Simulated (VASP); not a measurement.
A run of VASP 6.6.1 is set up as follows.

The input INCAR:

```
  PREC = Accurate
  ENCUT = 750
  EDIFF = 1E-6
  ISMEAR = 0
  SIGMA = 0.2
  LREAL = F
  LASPH = T
  NELM = 120
  ALGO = Normal
  ISIF = 2
  LWAVE = F
  LCHARG = T
  GGA = PE
  LELF = T
  LVHAR = T
  NBANDS = 22
  GGA_COMPAT = F
```

File KPOINTS:

```
regular mesh
0
Gamma
  4 4 4
```

POSCAR

```
Li3H2
1.0
    0.0000000000      3.7998676817      3.7998676817
    3.7998676817      0.0000000000      3.7998676817
    3.7998676817      3.7998676817      0.0000000000
Li H
6 4
Direct
    0.7490174291      0.2509825709      0.2509825709
    0.2509825709      0.7490174291      0.7490174291
    0.2509825709      0.7490174291      0.2509825709
    0.7490174291      0.2509825709      0.7490174291
    0.2509825709      0.2509825709      0.7490174291
    0.7490174291      0.7490174291      0.2509825709
    0.2500000000      0.2500000000      0.2500000000
    0.7500000000      0.7500000000      0.7500000000
    0.0000000000      0.0000000000      0.0000000000
    0.5000000000      0.5000000000      0.5000000000
```

Potentials or basis: VASP PAW PBE potentials, release 64 (Li_sv, H).

Launch:

```console
$ cat potpaw_PBE.64/Li_sv/POTCAR potpaw_PBE.64/H/POTCAR > POTCAR
$ mpirun -np 1 vasp_std > vasp.out
```

Task: Estimate the pressure.

Result: -0.1 GPa.

Task: Predict the largest force.

Result: 0.068 eV/Å.

Task: What does it give for the band gap on the k mesh?

Result: Zero (bands 11 and 12 overlap by 1.19 eV).

Forces on the atoms (eV/Å):
```
Li  -0.068  0.000  0.000
Li   0.068  0.000  0.000
Li   0.000 -0.068  0.000
Li   0.000  0.068  0.000
Li   0.000  0.000 -0.068
Li   0.000  0.000  0.068
H    0.000  0.000  0.000
H    0.000  0.000  0.000
H    0.000  0.000  0.000
H    0.000  0.000  0.000
```

Run time: the PBE single point behind this (10 atoms in its input) took 84 s of wall time on one MPI rank of Intel Xeon 8481C. The host was shared, so the time is rough.
